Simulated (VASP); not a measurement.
# SiMo3 (Pm-3n) in VASP: single point with r2SCAN

Aim: the single point of SiMo3 with r2SCAN.

All numbers are computed with VASP 6.6.1; they aren't measurements. Logs are shortened: lines on timing, memory, paths and dates and some standing lists are left out, and cuts for length are marked.

### 1 The cell of the first run

The structure is cubic, space group Pm-3n (No. 223). The conventional cell has a = 4.885 Å, b = 4.885 Å, c = 4.885 Å, α = 90.00°, β = 90.00°, γ = 90.00°. Within 3.6 Å of Si (site symmetry m-3) lie 12 Mo at 2.73 Å. Mo (site symmetry -4m2) has 10 Mo at 2.44 to 2.99 Å and 4 Si at 2.73 Å within 3.2 Å.

### 2 Single point, r2SCAN

File POSCAR:

```
SiMo3
1.0
    4.8849807157      0.0000000000      0.0000000000
    0.0000000000      4.8849807157      0.0000000000
    0.0000000000      0.0000000000      4.8849807157
Si Mo
2 6
Direct
    0.0000000000      0.0000000000      0.0000000000
    0.5000000000      0.5000000000      0.5000000000
    0.2500000000      0.0000000000      0.5000000000
    0.5000000000      0.7500000000      0.0000000000
    0.7500000000      0.0000000000      0.5000000000
    0.5000000000      0.2500000000      0.0000000000
    0.0000000000      0.5000000000      0.7500000000
    0.0000000000      0.5000000000      0.2500000000
```

File INCAR.step1:

```
PREC = Accurate
ENCUT = 520
ISMEAR = 0
SIGMA = 0.1
LREAL = False
LASPH = True
NELM = 100
NBANDS = 56
GGA = PE
ALGO = Normal
EDIFF = 1E-4
LWAVE = True
LCHARG = False
```

File INCAR.step2:

```
PREC = Accurate
ENCUT = 520
EDIFF = 1E-6
ISMEAR = 0
SIGMA = 0.1
LREAL = False
LASPH = True
NELM = 100
ALGO = Normal
ISIF = 2
LWAVE = False
LCHARG = False
METAGGA = R2SCAN
LMIXTAU = True
NBANDS = 56
ISTART = 1
```

File KPOINTS:

```
Automatic mesh
0
Gamma
  8 8 8
```

Potentials or basis: VASP PAW PBE potentials, release 64 (Si, Mo_sv).

Command:

```
$ cat potpaw_PBE.64/Si/POTCAR potpaw_PBE.64/Mo_sv/POTCAR > POTCAR
$ cp INCAR.step1 INCAR
$ mpirun -np 1 vasp_std > vasp.out
$ cp INCAR.step2 INCAR
$ mpirun -np 1 vasp_std > vasp.out
```

OUTCAR:

```text
PREC = Accurate
   ENCUT = 520
   EDIFF = 1E-6
   ISMEAR = 0
   LREAL = False
   LASPH = True
   NELM = 100
   ISIF = 2
   METAGGA = R2SCAN
   ISTART = 1

 ion  position               nearest neighbor table
   1  0.000  0.000  0.000-   3 2.73   4 2.73   5 2.73   6 2.73   7 2.73   8 2.73   3 2.73   5 2.73
                             7 2.73   8 2.73   4 2.73   6 2.73
   2  0.500  0.500  0.500-   3 2.73   4 2.73   5 2.73   6 2.73   7 2.73   8 2.73   4 2.73   6 2.73
                             3 2.73   5 2.73   7 2.73   8 2.73
   3  0.250  0.000  0.500-   5 2.44   5 2.44   1 2.73   1 2.73   2 2.73   2 2.73   8 2.99   4 2.99
                             4 2.99   6 2.99   6 2.99   7 2.99   8 2.99   7 2.99
   4  0.500  0.750  0.000-   6 2.44   6 2.44   1 2.73   2 2.73   2 2.73   1 2.73   8 2.99   5 2.99
                             3 2.99   5 2.99   3 2.99   7 2.99   7 2.99   8 2.99
   5  0.750  0.000  0.500-   3 2.44   3 2.44   1 2.73   1 2.73   2 2.73   2 2.73   8 2.99   4 2.99
                             4 2.99   6 2.99   6 2.99   7 2.99   8 2.99   7 2.99
   6  0.500  0.250  0.000-   4 2.44   4 2.44   1 2.73   2 2.73   2 2.73   1 2.73   8 2.99   3 2.99
                             3 2.99   5 2.99   5 2.99   7 2.99   7 2.99   8 2.99
   7  0.000  0.500  0.750-   8 2.44   8 2.44   1 2.73   2 2.73   1 2.73   2 2.73   3 2.99   4 2.99
                             5 2.99   3 2.99   5 2.99   6 2.99   4 2.99   6 2.99
   8  0.000  0.500  0.250-   7 2.44   7 2.44   1 2.73   2 2.73   1 2.73   2 2.73   3 2.99   4 2.99
                             5 2.99   3 2.99   5 2.99   6 2.99   4 2.99   6 2.99

  LATTYP: Found a simple cubic cell.
 ALAT       =     4.8849807157

  Lattice vectors:

 A1 = (   4.8849807157,   0.0000000000,   0.0000000000)
 A2 = (   0.0000000000,   4.8849807157,   0.0000000000)
 A3 = (   0.0000000000,   0.0000000000,   4.8849807157)

Analysis of symmetry for initial positions (statically):
=====================================================================
 Subroutine PRICEL returns:
 Original cell was already a primitive cell.

 Routine SETGRP: Setting up the symmetry group for a
 simple cubic supercell.

 Subroutine GETGRP returns: Found 48 space group operations
 (whereof 24 operations were pure point group operations)
 out of a pool of 48 trial point group operations.

The static configuration has the point symmetry T_h .
 The point group associated with its full space group is O_h .

Analysis of symmetry for dynamics (positions and initial velocities):
=====================================================================
 Subroutine PRICEL returns:
 Original cell was already a primitive cell.

 Routine SETGRP: Setting up the symmetry group for a
 simple cubic supercell.

 Subroutine GETGRP returns: Found 48 space group operations
 (whereof 24 operations were pure point group operations)
 out of a pool of 48 trial point group operations.

The dynamic configuration has the point symmetry T_h .
 The point group associated with its full space group is O_h .

 Subroutine INISYM returns: Found 48 space group operations
 (whereof 24 operations are pure point group operations),
 and found     1 'primitive' translations

----------------------------------------------------------------------------------------

                                     Primitive cell

  volume of cell :     116.5705

  direct lattice vectors                    reciprocal lattice vectors
     4.884980716  0.000000000  0.000000000     0.204709099  0.000000000  0.000000000
     0.000000000  4.884980716  0.000000000     0.000000000  0.204709099  0.000000000
     0.000000000  0.000000000  4.884980716     0.000000000  0.000000000  0.204709099

  length of vectors
     4.884980716  4.884980716  4.884980716     0.204709099  0.204709099  0.204709099

  position of ions in fractional coordinates (direct lattice)
     0.000000000  0.000000000  0.000000000
     0.500000000  0.500000000  0.500000000
     0.250000000  0.000000000  0.500000000
     0.500000000  0.750000000  0.000000000
     0.750000000  0.000000000  0.500000000
     0.500000000  0.250000000  0.000000000
     0.000000000  0.500000000  0.750000000
     0.000000000  0.500000000  0.250000000

  ion indices of the primitive-cell ions
   primitive index   ion index
                 1           1
                 2           2
                 3           3
                 4           4
                 5           5
                 6           6
                 7           7
                 8           8

----------------------------------------------------------------------------------------

 KPOINTS: Automatic mesh

Automatic generation of k-mesh.
 Grid dimensions read from file:
 generate k-points for:    8    8    8

 Generating k-lattice:

  Cartesian coordinates                     Fractional coordinates (reciprocal lattice)
     0.025588637  0.000000000  0.000000000     0.125000000  0.000000000  0.000000000
     0.000000000  0.025588637  0.000000000     0.000000000  0.125000000  0.000000000
     0.000000000  0.000000000  0.025588637     0.000000000  0.000000000  0.125000000

  Length of vectors
     0.025588637  0.025588637  0.025588637

  Shift w.r.t. Gamma in fractional coordinates (k-lattice)
     0.000000000  0.000000000  0.000000000

 Subroutine IBZKPT returns following result:
 ===========================================

 Found     35 irreducible k-points:

 Following reciprocal coordinates:
            Coordinates               Weight
  0.000000  0.000000  0.000000      1.000000
  0.125000  0.000000  0.000000      6.000000
  0.250000  0.000000  0.000000      6.000000
  0.375000  0.000000  0.000000      6.000000
  0.500000  0.000000  0.000000      3.000000
  0.125000  0.125000  0.000000     12.000000
[... 16 lines left out ...]
  0.375000  0.375000  0.125000     24.000000
  0.500000  0.375000  0.125000     24.000000
 [... further k-points ...]
   k-points           NKPTS =     35   k-points in BZ     NKDIM =     35   number of bands    NBANDS=     56
   number of dos      NEDOS =    301   number of ions     NIONS =      8
   total plane-waves  NPLWV =  46656
   dimension x,y,z NGX =    36 NGY =   36 NGZ =   36
   dimension x,y,z NGXF=    72 NGYF=   72 NGZF=   72
   ions per type =               2   6
   NGX,Y,Z   is equivalent  to a cutoff of  12.25, 12.25, 12.25 a.u.
   NGXF,Y,Z  is equivalent  to a cutoff of  24.50, 24.50, 24.50 a.u.
 SYSTEM =  unknown system
   PREC   = accura    normal or accurate (medium, high low for compatibility)
   ISTART =      1    job   : 0-new  1-cont  2-samecut
   ICHARG =      0    charge: 1-file 2-atom 10-const
   ISPIN  =      1    spin polarized calculation?
   LNONCOLLINEAR =      F non collinear calculations
   LSORBIT =      F    spin-orbit coupling
   LASPH  =      T    aspherical Exc in radial PAW
   ENCUT  =  520.0 eV  38.22 Ry    6.18 a.u.   9.08  9.08  9.08*2*pi/ulx,y,z
   NELM   =    100;   NELMIN=  2; NELMDL=  0     # of ELM steps
   EDIFF  = 0.1E-05   stopping-criterion for ELM
   LREAL  =      F    real-space projection
   EDIFFG = 0.1E-04   stopping-criterion for IOM
   NSW    =      0    number of steps for IOM
   IBRION =     -1    ionic relax: 0-MD 1-quasi-New 2-CG
   NFREE  =      0    steps in history (QN), initial steepest desc. (CG)
   ISIF   =      2    stress and relaxation
   ISYM   =      2    0-nonsym 1-usesym 2-fastsym
   POTIM  = 0.5000    time-step for ionic-motion
   TEBEG  =    0.0;   TEEND  =   0.0 temperature during run
   PSTRESS=    0.0 pullay stress
   NELECT =      92.0000    total number of electrons
   NUPDOWN=      -1.0000    fix difference up-down
   EMIN   =  10.00;   EMAX   =-10.00  energy-range for DOS
   EFERMI =   0.00;   METHOD = LEGACY
   ISMEAR =     0;   SIGMA  =   0.10  broadening in eV -4-tet -1-fermi 0-gaus
   EFERMI_NEDOS =   21; number of points for ismear=-14 and -15
   IALGO  =     38    algorithm
   IMIX   =      4    mixing-type and parameters
     AMIX     =   0.40;   BMIX     =  1.00
     AMIX_MAG =   1.60;   BMIX_MAG =  1.00
  volume/ion in A,a.u.               =      14.57        98.33
  Fermi-wavevector in a.u.,A,eV,Ry     =   1.512892  2.858951 31.141588  2.288842
  Thomas-Fermi vector in A             =   2.622756
   LORBIT       =      0    0 simple, 1 ext, 2 COOP (PROOUT), +10 PAW based schemes
   METAGGA = R2SCAN    functional components
   LHFCALC =     F    Hartree Fock is set to
   AEXX    =    0.0000 exact exchange contribution
   IVDW    =     0    specifies the selected vdW correction
   LEPSILON=     F    determine dielectric tensor
   LRPA    =     F    only Hartree local field effects (RPA)
 non-spin polarized calculation
 Gauss-broadening in eV      SIGMA  =   0.10
  energy-cutoff  :      520.00
  volume of cell :      116.57
 maximum number of plane-waves:      3178
   NGX = 19   NGY = 19   NGZ = 19

 number of electron      91.9999980 magnetization

 Free energy of the ion-electron system (eV)
  ---------------------------------------------------
  ext. energy  EPLUGINS =         0.00000000
  ---------------------------------------------------
  free energy    TOTEN  =      -176.60638209 eV

  energy without entropy =     -176.58501086  energy(sigma->0) =     -176.59569648

 E-fermi :  12.8173     XC(G=0): -14.2782

 val. band max:       12.8094748870   @ k =   0.5000   0.3750   0.0000
 cond. band min:      12.8190446291   @ k =   0.5000   0.1250   0.1250
 fundamental gap:      0.0095697420
 Fermi energy:        12.8173490549

 k-point     1 :       0.0000    0.0000    0.0000
  band No.  band energies     occupation
      1     -50.4543      2.00000
      2     -50.3238      2.00000
      3     -50.3238      2.00000
      4     -49.9605      2.00000
      5     -49.9605      2.00000
      6     -49.9605      2.00000
[... 48 lines left out ...]
     55      15.6977      0.00000
     56      15.7173      0.00000

 k-point     2 :       0.1250    0.0000    0.0000
  band No.  band energies     occupation
      1     -50.4463      2.00000
      2     -50.3275      2.00000
      3     -50.3135      2.00000
      4     -49.9762      2.00000
      5     -49.9605      2.00000
      6     -49.9605      2.00000
[... 48 lines left out ...]
     55      15.6282      0.00000
     56      15.7560      0.00000

 k-point     3 :       0.2500    0.0000    0.0000
  band No.  band energies     occupation
      1     -50.4261      2.00000
      2     -50.3384      2.00000
      3     -50.2818      2.00000
      4     -50.0205      2.00000
      5     -49.9605      2.00000
      6     -49.9605      2.00000
[... 1172 lines left out ...]
 k-point    23 :       0.3750    0.3750    0.1250
  band No.  band energies     occupation
      1     -50.3574      2.00000
      2     -50.2719      2.00000
      3     -50.2198      2.00000
      4     -50.0996      2.00000
      5     -50.0745      2.00000
      6     -49.9765      2.00000
[... 48 lines left out ...]
     55      15.2993      0.00000
     56      15.4889      0.00000

 k-point    24 :       0.5000    0.3750    0.1250
  band No.  band energies     occupation
      1     -50.3541      2.00000
      2     -50.2588      2.00000
      3     -50.1669      2.00000
      4     -50.1617      2.00000
      5     -50.0830      2.00000
      6     -49.9765      2.00000
[... 48 lines left out ...]
     55      15.1225      0.00000
     56      15.5284      0.00000

 [... further k-points ...]
[... 5 lines left out ...]
  --------------------------------------------------------------------------------------
  -------------------------------------------------------------------------------------
  Total        0.7113341      0.7113341      0.7113341     -0.0000000      0.0000000      0.0000000
  in kB        9.7767758      9.7767758      9.7767758     -0.0000000      0.0000000      0.0000000
  external PRESSURE =       9.7767758 kB  Pullay stress =       0.0000000 kB

 VOLUME and BASIS-vectors are now :
 -----------------------------------------------------------------------------
  energy-cutoff  :      520.00
  volume of cell :      116.57
      direct lattice vectors                 reciprocal lattice vectors
     4.884980716  0.000000000  0.000000000     0.204709099  0.000000000  0.000000000
     0.000000000  4.884980716  0.000000000     0.000000000  0.204709099  0.000000000
     0.000000000  0.000000000  4.884980716     0.000000000  0.000000000  0.204709099

 POSITION                                       TOTAL-FORCE (eV/Angst)
 -----------------------------------------------------------------------------------
      0.00000      0.00000      0.00000        -0.000000     -0.000000     -0.000000
      2.44249      2.44249      2.44249        -0.000000     -0.000000     -0.000000
      1.22125      0.00000      2.44249         0.000000     -0.000000     -0.000000
      2.44249      3.66374      0.00000        -0.000000      0.000000      0.000000
      3.66374      0.00000      2.44249        -0.000000      0.000000      0.000000
      2.44249      1.22125      0.00000         0.000000     -0.000000     -0.000000
      0.00000      2.44249      3.66374         0.000000     -0.000000     -0.000000
      0.00000      2.44249      1.22125        -0.000000      0.000000     -0.000000
 -----------------------------------------------------------------------------------
    total drift:                                0.000000      0.000000     -0.000000

  FREE ENERGIE OF THE ION-ELECTRON SYSTEM (eV)
  ---------------------------------------------------
  free  energy   TOTEN  =      -176.6063820888 eV

  energy  without entropy=     -176.5850108623  energy(sigma->0) =     -176.59569648
```

It took 11 min on 1 thread of Intel Xeon 8481C, shared host; peak memory 0.32 GiB.

What came out:

* Free energy: -176.6064 eV
* Pressure: 1.0 GPa
* Band gap on the k mesh: zero (bands 46 and 47 overlap by 2.67 eV)

Levels at points of the mesh, in eV from the Fermi level:
```
           k point  band 43  band 44  band 45  band 46  band 47  band 48  band 49  band 50
(0.00, 0.00, 0.00)    -1.68    -1.68     1.34     1.34     1.34     2.35     2.49     2.49
(0.50, 0.00, 0.00)    -1.84    -1.84     0.21     0.21     1.00     1.00     1.61     1.61
(0.50, 0.50, 0.00)    -1.18    -0.99    -0.99    -0.88    -0.76    -0.51    -0.19     0.21
(0.50, 0.50, 0.50)    -1.33    -1.33    -1.33    -1.33    -1.33    -1.33     1.32     1.32
```

Caveat: the PAW data sets were made with another functional, which shifts forces and pressure a little.
